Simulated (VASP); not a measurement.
# Hf (Fm-3m) in VASP: single point with r2SCAN+rVV10

Aim: the single point of Hf with r2SCAN+rVV10.

Everything below comes from runs of VASP 6.6.1. Logs are shortened: lines on timing, memory, paths and dates and some standing lists are left out, and cuts for length are marked.

## 1. The cell of the first run

The structure is cubic, space group Fm-3m (No. 225). The conventional cell has a = 4.460 Å, b = 4.460 Å, c = 4.460 Å, α = 90.00°, β = 90.00°, γ = 90.00°. Within 4.2 Å of Hf (site symmetry m-3m) lie 12 Hf at 3.15 Å.

This isn't the form of Hf at room conditions, which is hcp.

## 2. Single point, r2SCAN+rVV10

File POSCAR:

```
Hf
1.0
    0.0000000000      2.2301726730      2.2301726730
    2.2301726730      0.0000000000      2.2301726730
    2.2301726730      2.2301726730      0.0000000000
Hf
1
Direct
    0.0000000000      0.0000000000      0.0000000000
```

File INCAR.step1:

```
SYSTEM = Hf
ALGO = Normal
EDIFF = 1E-5
ENCUT = 550
GGA = PE
GGA_COMPAT = .False.
ISMEAR = 0
LASPH = .True.
LCHARG = .False.
LREAL = .False.
LWAVE = .True.
NBANDS = 11
NELM = 120
PREC = Accurate
SIGMA = 0.1
```

File INCAR.step2:

```
SYSTEM = Hf
ALGO = Normal
BPARAM = 11.95
CPARAM = 0.0093
EDIFF = 1E-6
ENCUT = 550
GGA_COMPAT = .False.
ISIF = 2
ISMEAR = 0
ISTART = 1
IVDW_NL = 2
LASPH = .True.
LCHARG = .False.
LMIXTAU = .True.
LREAL = .False.
LUSE_VDW = .True.
LWAVE = .False.
METAGGA = R2SCAN
NBANDS = 11
NELM = 120
PREC = Accurate
SIGMA = 0.1
```

File KPOINTS:

```
k-points
0
Gamma
  16 16 16
  0 0 0
```

Potentials or basis: VASP PAW PBE potentials, release 64 (Hf_pv).

Command:

```bash
> cat potpaw_PBE.64/Hf_pv/POTCAR > POTCAR
> cp INCAR.step1 INCAR
> mpirun -np 1 vasp_std > vasp.out
> cp INCAR.step2 INCAR
> mpirun -np 1 vasp_std > vasp.out
```

OUTCAR:

```text
SYSTEM = Hf
   BPARAM = 11.95
   EDIFF = 1E-6
   ENCUT = 550
   ISIF = 2
   ISMEAR = 0
   ISTART = 1
   IVDW_NL = 2
   LASPH = .True.
   LREAL = .False.
   METAGGA = R2SCAN
   NELM = 120
   PREC = Accurate

 ion  position               nearest neighbor table
   1  0.000  0.000  0.000-

  LATTYP: Found a face centered cubic cell.
 ALAT       =     4.4603453460

  Lattice vectors:

 A1 = (   0.0000000000,   2.2301726730,   2.2301726730)
 A2 = (   2.2301726730,   0.0000000000,   2.2301726730)
 A3 = (   2.2301726730,   2.2301726730,   0.0000000000)

Analysis of symmetry for initial positions (statically):
=====================================================================
 Subroutine PRICEL returns:
 Original cell was already a primitive cell.

 Routine SETGRP: Setting up the symmetry group for a
 face centered cubic supercell.

 Subroutine GETGRP returns: Found 48 space group operations
 (whereof 48 operations were pure point group operations)
 out of a pool of 48 trial point group operations.

The static configuration has the point symmetry O_h .

Analysis of symmetry for dynamics (positions and initial velocities):
=====================================================================
 Subroutine PRICEL returns:
 Original cell was already a primitive cell.

 Routine SETGRP: Setting up the symmetry group for a
 face centered cubic supercell.

 Subroutine GETGRP returns: Found 48 space group operations
 (whereof 48 operations were pure point group operations)
 out of a pool of 48 trial point group operations.

The dynamic configuration has the point symmetry O_h .

 Subroutine INISYM returns: Found 48 space group operations
 (whereof 48 operations are pure point group operations),
 and found     1 'primitive' translations

----------------------------------------------------------------------------------------

                                     Primitive cell

  volume of cell :      22.1843

  direct lattice vectors                    reciprocal lattice vectors
     0.000000000  2.230172673  2.230172673    -0.224197887  0.224197887  0.224197887
     2.230172673  0.000000000  2.230172673     0.224197887 -0.224197887  0.224197887
     2.230172673  2.230172673  0.000000000     0.224197887  0.224197887 -0.224197887

  length of vectors
     3.153940441  3.153940441  3.153940441     0.388322131  0.388322131  0.388322131

  position of ions in fractional coordinates (direct lattice)
     0.000000000  0.000000000  0.000000000

  ion indices of the primitive-cell ions
   primitive index   ion index
                 1           1

----------------------------------------------------------------------------------------

 KPOINTS: k-points

Automatic generation of k-mesh.
 Grid dimensions read from file:
 generate k-points for:   16   16   16

 Generating k-lattice:

  Cartesian coordinates                     Fractional coordinates (reciprocal lattice)
    -0.014012368  0.014012368  0.014012368     0.062500000  0.000000000  0.000000000
     0.014012368 -0.014012368  0.014012368     0.000000000  0.062500000  0.000000000
     0.014012368  0.014012368 -0.014012368     0.000000000  0.000000000  0.062500000

  Length of vectors
     0.024270133  0.024270133  0.024270133

  Shift w.r.t. Gamma in fractional coordinates (k-lattice)
     0.000000000  0.000000000  0.000000000

 Subroutine IBZKPT returns following result:
 ===========================================

 Found    145 irreducible k-points:

 Following reciprocal coordinates:
            Coordinates               Weight
  0.000000  0.000000  0.000000      1.000000
  0.062500  0.000000  0.000000      8.000000
  0.125000  0.000000  0.000000      8.000000
  0.187500  0.000000  0.000000      8.000000
  0.250000  0.000000  0.000000      8.000000
  0.312500  0.000000  0.000000      8.000000
[... 16 lines left out ...]
 -0.125000  0.062500  0.000000     24.000000
 -0.062500  0.062500  0.000000     12.000000
 [... further k-points ...]
   k-points           NKPTS =    145   k-points in BZ     NKDIM =    145   number of bands    NBANDS=     11
   number of dos      NEDOS =    301   number of ions     NIONS =      1
   total plane-waves  NPLWV =  13824
   dimension x,y,z NGX =    24 NGY =   24 NGZ =   24
   dimension x,y,z NGXF=    48 NGYF=   48 NGZF=   48
   ions per type =               1
   NGX,Y,Z   is equivalent  to a cutoff of  12.65, 12.65, 12.65 a.u.
   NGXF,Y,Z  is equivalent  to a cutoff of  25.30, 25.30, 25.30 a.u.
 SYSTEM =  Hf
   PREC   = accura    normal or accurate (medium, high low for compatibility)
   ISTART =      1    job   : 0-new  1-cont  2-samecut
   ICHARG =      0    charge: 1-file 2-atom 10-const
   ISPIN  =      1    spin polarized calculation?
   LNONCOLLINEAR =      F non collinear calculations
   LSORBIT =      F    spin-orbit coupling
   LASPH  =      T    aspherical Exc in radial PAW
   ENCUT  =  550.0 eV  40.42 Ry    6.36 a.u.   6.03  6.03  6.03*2*pi/ulx,y,z
   NELM   =    120;   NELMIN=  2; NELMDL=  0     # of ELM steps
   EDIFF  = 0.1E-05   stopping-criterion for ELM
   LREAL  =      F    real-space projection
   EDIFFG = 0.1E-04   stopping-criterion for IOM
   NSW    =      0    number of steps for IOM
   IBRION =     -1    ionic relax: 0-MD 1-quasi-New 2-CG
   NFREE  =      0    steps in history (QN), initial steepest desc. (CG)
   ISIF   =      2    stress and relaxation
   ISYM   =      2    0-nonsym 1-usesym 2-fastsym
   POTIM  = 0.5000    time-step for ionic-motion
   TEBEG  =    0.0;   TEEND  =   0.0 temperature during run
   PSTRESS=    0.0 pullay stress
   NELECT =      10.0000    total number of electrons
   NUPDOWN=      -1.0000    fix difference up-down
   EMIN   =  10.00;   EMAX   =-10.00  energy-range for DOS
   EFERMI =   0.00;   METHOD = LEGACY
   ISMEAR =     0;   SIGMA  =   0.10  broadening in eV -4-tet -1-fermi 0-gaus
   EFERMI_NEDOS =   21; number of points for ismear=-14 and -15
   IALGO  =     38    algorithm
   IMIX   =      4    mixing-type and parameters
     AMIX     =   0.40;   BMIX     =  1.00
     AMIX_MAG =   1.60;   BMIX_MAG =  1.00
  volume/ion in A,a.u.               =      22.18       149.71
  Fermi-wavevector in a.u.,A,eV,Ry     =   1.255239  2.372057 21.437671  1.575624
  Thomas-Fermi vector in A             =   2.389005
   LORBIT       =      0    0 simple, 1 ext, 2 COOP (PROOUT), +10 PAW based schemes
   METAGGA = R2SCAN    functional components
   LHFCALC =     F    Hartree Fock is set to
   AEXX    =    0.0000 exact exchange contribution
   IVDW_NL    =     2    kernel type
   BPARAM     =11.9500
   IVDW    =     0    specifies the selected vdW correction
   LEPSILON=     F    determine dielectric tensor
   LRPA    =     F    only Hartree local field effects (RPA)
 non-spin polarized calculation
 Gauss-broadening in eV      SIGMA  =   0.10
  energy-cutoff  :      550.00
  volume of cell :       22.18
 maximum number of plane-waves:       662
   NGX = 13   NGY = 13   NGZ = 13

 number of electron       9.9999999 magnetization

 Free energy of the ion-electron system (eV)
  ---------------------------------------------------
  ext. energy  EPLUGINS =         0.00000000
  ---------------------------------------------------
  free energy    TOTEN  =       -44.89184175 eV

  energy without entropy =      -44.88379355  energy(sigma->0) =      -44.88781765

 E-fermi :   4.6518     XC(G=0): -12.2333

 val. band max:        4.6517311683   @ k =   0.2500   0.1250   0.0000
 cond. band min:       4.6539671188   @ k =   0.3750   0.0000   0.0000
 fundamental gap:      0.0022359505
 Fermi energy:         4.6518001296

 k-point     1 :       0.0000    0.0000    0.0000
  band No.  band energies     occupation
      1     -26.4062      2.00000
      2     -26.4062      2.00000
      3     -26.4062      2.00000
      4      -2.9421      2.00000
      5       6.2649      0.00000
      6       6.2649      0.00000
      7       6.2649      0.00000
      8       9.2943      0.00000
      9       9.2943      0.00000
     10      16.5135      0.00000
     11      16.6942      0.00000

 k-point     2 :       0.0625    0.0000    0.0000
  band No.  band energies     occupation
      1     -26.4415      2.00000
      2     -26.4106      2.00000
      3     -26.4106      2.00000
      4      -2.7987      2.00000
      5       6.1070      0.00000
      6       6.3338      0.00000
      7       6.3338      0.00000
      8       9.2151      0.00000
      9       9.2151      0.00000
     10      16.6943      0.00000
     11      16.8431      0.00000

 k-point     3 :       0.1250    0.0000    0.0000
  band No.  band energies     occupation
      1     -26.5409      2.00000
      2     -26.4230      2.00000
      3     -26.4230      2.00000
      4      -2.3834      2.00000
      5       5.7083      0.00000
      6       6.5065      0.00000
      7       6.5065      0.00000
      8       9.0470      0.00000
      9       9.0470      0.00000
     10      16.6941      0.00000
     11      17.6604      0.00000

 k-point     4 :       0.1875    0.0000    0.0000
  band No.  band energies     occupation
      1     -26.6867      2.00000
      2     -26.4416      2.00000
      3     -26.4416      2.00000
      4      -1.7427      2.00000
      5       5.2261      0.00000
      6       6.6647      0.00000
      7       6.6647      0.00000
      8       8.9829      0.00000
      9       8.9829      0.00000
     10      16.6939      0.00000
     11      17.5861      0.00000
[... 239 lines left out ...]
 k-point    22 :      -0.1875    0.0625    0.0000
  band No.  band energies     occupation
      1     -26.7485      2.00000
      2     -26.4811      2.00000
      3     -26.4396      2.00000
      4      -1.3767      2.00000
      5       4.9941      0.00000
      6       6.6146      0.00000
      7       6.8152      0.00000
      8       8.5211      0.00000
      9       9.4977      0.00000
     10      16.6939      0.00000
     11      17.5409      0.00000

 k-point    23 :      -0.1250    0.0625    0.0000
  band No.  band energies     occupation
      1     -26.5996      2.00000
      2     -26.4552      2.00000
      3     -26.4222      2.00000
      4      -2.0717      2.00000
      5       5.4420      0.00000
      6       6.5906      0.00000
      7       6.6546      0.00000
      8       8.6168      0.00000
      9       9.3017      0.00000
     10      16.6941      0.00000
     11      18.1794      0.00000

 k-point    24 :      -0.0625    0.0625    0.0000
  band No.  band energies     occupation
      1     -26.4909      2.00000
      2     -26.4304      2.00000
      3     -26.4120      2.00000
      4      -2.5644      2.00000
      5       5.8616      0.00000
      6       6.4403      0.00000
      7       6.4512      0.00000
      8       8.9277      0.00000
      9       9.2769      0.00000
     10      16.6942      0.00000
     11      17.3561      0.00000

 [... further k-points ...]

------------------------ aborting loop because EDIFF is reached ----------------------------------------

  FORCE on cell =-STRESS in cart. coord.  units (eV):
  Direction    XX          YY          ZZ          XY          YZ          ZX
  --------------------------------------------------------------------------------------
  -------------------------------------------------------------------------------------
  Total        0.0013746      0.0013746      0.0013746     -0.0000000      0.0000000     -0.0000000
  in kB        0.0992784      0.0992784      0.0992784     -0.0000000      0.0000000     -0.0000000
  external PRESSURE =       0.0992784 kB  Pullay stress =       0.0000000 kB

 VOLUME and BASIS-vectors are now :
 -----------------------------------------------------------------------------
  energy-cutoff  :      550.00
  volume of cell :       22.18
      direct lattice vectors                 reciprocal lattice vectors
     0.000000000  2.230172673  2.230172673    -0.224197887  0.224197887  0.224197887
     2.230172673  0.000000000  2.230172673     0.224197887 -0.224197887  0.224197887
     2.230172673  2.230172673  0.000000000     0.224197887  0.224197887 -0.224197887

 POSITION                                       TOTAL-FORCE (eV/Angst)
 -----------------------------------------------------------------------------------
      0.00000      0.00000      0.00000         0.000000     -0.000000      0.000000
 -----------------------------------------------------------------------------------
    total drift:                                0.000000      0.000000     -0.000000

  FREE ENERGIE OF THE ION-ELECTRON SYSTEM (eV)
  ---------------------------------------------------
  free  energy   TOTEN  =       -44.8918417473 eV

  energy  without entropy=      -44.8837935496  energy(sigma->0) =      -44.88781765
```

Run time: 3.7 min. Hardware: 1 thread of Intel Xeon (Emerald Rapids), shared host; peak memory 0.24 GiB.

What came out:

| Property | Result |
| --- | --- |
| Free energy | -44.8918 eV |
| Pressure | 0.0 GPa |
| Band gap on the k mesh | zero (bands 5 and 6 overlap by 2.05 eV) |

Levels at points of the mesh, in eV from the Fermi level:
```
           k point  band 1  band 2  band 3  band 4  band 5  band 6  band 7  band 8  band 9  band 10
(0.00, 0.00, 0.00)  -31.06  -31.06  -31.06   -7.59    1.61    1.61    1.61    4.64    4.64    11.86
(0.50, 0.00, 0.00)  -31.92  -31.17  -31.17   -3.76    0.39    1.41    1.41    6.76    6.76    10.12
(0.50, 0.50, 0.00)  -31.87  -31.37  -31.37   -3.36   -2.20    2.48    6.83    7.35    7.35    10.43
```

Caveat: the PAW data sets were made with another functional, which shifts forces and pressure a little; spin-orbit coupling is left out, which moves the levels of the heavy elements.
